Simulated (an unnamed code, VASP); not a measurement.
# Two plane-wave programs on NaW

INCAR

```
ALGO     = Normal         # electronic algorithm
EDIFF    = 1E-6           # SCF threshold, eV
ENCUT    = 500            # plane-wave cutoff, eV
GGA      = PE             # functional
GGA_COMPAT= False        
ISIF     = 2              # what is computed and relaxed
ISMEAR   = 1              # smearing method
LASPH    = True           # aspherical terms in the spheres
LCHARG   = True           # write CHGCAR
LELF     = True           # ELF
LREAL    = False          # projectors in reciprocal space
LVHAR    = True         
LWAVE    = False          # write WAVECAR
NBANDS   = 18             # bands
NELM     = 120            # most SCF steps
PREC     = Accurate       # precision mode
SIGMA    = 0.1933         # smearing width, eV
```

KPOINTS

```
k-points
0
Gamma
  6 6 6
```

Contents of POSCAR:

```
NaW
1.0
    0.0000000000      2.6576600000      2.6576600000
    2.6576600000      0.0000000000      2.6576600000
    2.6576600000      2.6576600000      0.0000000000
Na W
1 1
Direct
    0.0000000000      0.0000000000      0.0000000000
    0.5000000000      0.5000000000      0.5000000000
```

Input for the unnamed code:

```yaml
crystal:
  lattice:
    - [0.0, 2.65766, 2.65766]
    - [2.65766, 0.0, 2.65766]
    - [2.65766, 2.65766, 0.0]
  atoms:
    - { symbol: Na, position: [0.0, 0.0, 0.0] }
    - { symbol: W, position: [0.5, 0.5, 0.5] }
  symmetry: { tolerance: 0.0003 }
kpoints:
  mp_grid: { grid: [6, 6, 6], shift: [0, 0, 0] }
magnetization:
  spin_polarized: false
scf:
  occupations: { method: cold, width: 0.1933 }
hamiltonian:
  pseudopotentials: { kind: paw }
  xc: pbe
basis:
  ecutwfc: 420
output:
  forces: true
  stress: true
  eigenvalues: true
```

Alike in both runs: task single point; functional PBE; k mesh 6 × 6 × 6; no spin polarisation.

|  | VASP | unnamed code |
| --- | --- | --- |
| version | VASP 6.6.1 | unnamed code |
| potentials or method | VASP PAW PBE potentials, release 64 (Na_pv, W_sv), cutoff 500 eV | PAW plane waves |
| occupations | methfessel-paxton of order 1, width 0.1933 eV | cold, width 0.1933 eV |
| valence electrons in the cell | 21 | 23 |

```tsv
	VASP	unnamed code	unnamed code less VASP
gap on the k mesh at the Fermi level (eV)	none	none	-
pressure (GPa)	3.9	3.9	-0.09
```

A gap of «none» marks a metal or a gap that the smearing closes. VASP's potentials hold 21 valence electrons a cell and the unnamed code's 23, so a difference there can come from the potentials and not from the codes.

Neither program's run includes spin-orbit coupling.

How long it took:

|  | unnamed code | VASP |
| --- | --- | --- |
| wall time | 0.81 s | not given |
| run on | 1 thread | 1 core |
| processor | AMD EPYC 7R13 (Zen 3) | Intel Xeon 6975P-C (Granite Rapids) |
| launch command | `dft run input.yaml --threads 1 --pin off --max-ram 2560MiB --backend cpu --events-out ev --progress --plain --runs-dir out` | `mpirun -np 1 vasp_std > vasp.out` |

Each run was timed once on a shared host, so it is rough. A run may also have computed things that aren't shown. The unnamed code was a development build. These times show the scale of the cost.
